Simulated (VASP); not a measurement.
**Hg: single point with PBE**

The system is Hg.

```
CELL_PARAMETERS angstrom
4.54000 0.00000 0.00000
-2.27000 3.93176 0.00000
0.00000 0.00000 3.87000
ATOMIC_POSITIONS crystal
Hg 0.33333 0.66667 0.50000
Hg 0.00000 0.00000 0.00000
Hg 0.66667 0.33333 0.50000
```

| Property | Result |
| --- | --- |
| Program | VASP 6.6.1 |
| Task | single point |
| Functional | PBE |
| Potentials or basis | VASP PAW PBE potentials, release 64 (Hg) |
| Cutoff | 500 eV |
| k mesh | 2 × 2 × 2 |
| Occupations | gaussian, width 0.1 eV |
| Spin | no spin polarisation |

```yaml
Pressure: 4.7 GPa
Band_gap_on_the_k_mesh: zero (bands 18 and 19 overlap by 5.28 eV)
```

Stress tensor (GPa, compression positive):
```
 8.38  0.00  0.00
 0.00  8.38  0.00
 0.00  0.00 -2.60
```

Levels at points of the mesh, in eV from the Fermi level:
```csv
k point,band 14,band 15,band 16,band 17,band 18,band 19,band 20,band 21
"(0.00, 0.00, 0.00)",-6.64,-5.92,-5.92,0.58,2.18,2.83,3.73,3.73
"(0.50, 0.00, 0.00)",-6.25,-5.93,-5.62,-4.99,-0.49,0.46,6.32,6.35
"(0.00, 0.00, 0.50)",-6.08,-6.08,-5.90,-5.02,4.34,4.34,4.39,4.94
"(0.50, 0.00, 0.50)",-6.07,-5.97,-3.83,-3.03,-2.14,-0.94,2.40,3.57
```

Run time: 9.9 s on 1 thread of Intel(R) Xeon(R) Platinum 8259CL CPU @ 2.50GHz (Skylake/Cascade Lake), with other jobs on the host, peak memory 0.17 GiB.

Caveat: the k points lie up to 0.81 Å⁻¹ apart, too coarse for converged energies and pressures of a metal; spin-orbit coupling is left out, which moves the levels of the heavy elements.
